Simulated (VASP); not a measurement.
Input of a VASP 6.6.1 run:

File INCAR:

```
SYSTEM = Ti8O17
PREC = Accurate ; ENCUT = 520
EDIFF = 1E-6 ; ISMEAR = -1
SIGMA = 0.01 ; LREAL = .FALSE.
LASPH = .TRUE. ; NELM = 120
ALGO = Normal ; ISIF = 2
LWAVE = .FALSE. ; LCHARG = .FALSE.
GGA = PE ; NBANDS = 117
NELECT = 200.0 ; GGA_COMPAT = .FALSE.
```

Contents of KPOINTS:

```
Automatic mesh
0
Gamma
  1 1 1
  0.25 0.25 0.25
```

POSCAR

```
Ti8O17
1.0
    0.0000000000     -7.5970067500      0.0000000000
    7.5970067500      0.0000000000      0.0000000000
   -1.8992516900      1.8992516900      4.8515712600
Ti O
8 17
Direct
   -0.0091620719     -0.0048813070     -0.0084413889
    0.3527079205      0.1353273054      0.5309772570
    0.0334966471      0.4778440212     -0.0304676551
    0.3833237158      0.6399959901      0.5212325790
    0.5035243271      0.0260891846      0.0530028286
    0.9120632196      0.1245255490      0.5175498546
    0.5218439932      0.5167772608      0.0122692210
    0.8785706116      0.6104708103      0.4919115627
    0.4990325085      0.2483302171      0.9501907223
    0.0979590534      0.0009347879      0.3621692656
    0.2649205853      0.0647699141      0.1053712236
    0.4262892063      0.4137708549      0.6051462181
    0.4720385929      0.7463432063      0.9334025530
    0.1107406757      0.5808487219      0.4045681069
    0.2945995980      0.5632396120      0.1239357247
    0.4061957007      0.9162299981      0.6212638831
    0.9409057922      0.2257909873      0.9346042255
    0.5917687945      0.0970752759      0.4310547837
    0.7763189284      0.0219537963      0.1119288929
    0.8501546715      0.3902048367      0.5588352422
    0.9956020147      0.7098056384      0.8924073806
    0.6129688828      0.6280627222      0.4287439859
    0.7795345732      0.5441218562      0.0874399194
    0.9075693578      0.8958863354      0.5981142695
    0.1447030678      0.2868518161      0.7084696515
```

Potentials or basis: VASP PAW PBE potentials, release 64 (Ti_sv, O).

Launch:

```console
$ cat potpaw_PBE.64/Ti_sv/POTCAR potpaw_PBE.64/O/POTCAR > POTCAR
$ mpirun -np 1 vasp_std > vasp.out
```

(1) Estimate the largest force.

Results:

(1) 0.094 eV/Å.

Caveat: the k points lie up to 1.28 Å⁻¹ apart, too coarse for converged energies, forces and pressures; the cell carries a net charge on a neutralising background, which shifts energy and pressure.

The PBE single point behind this (25 atoms in its input) took 93 s of wall time on one MPI rank of Intel Xeon 8481C. The host was shared with other jobs.
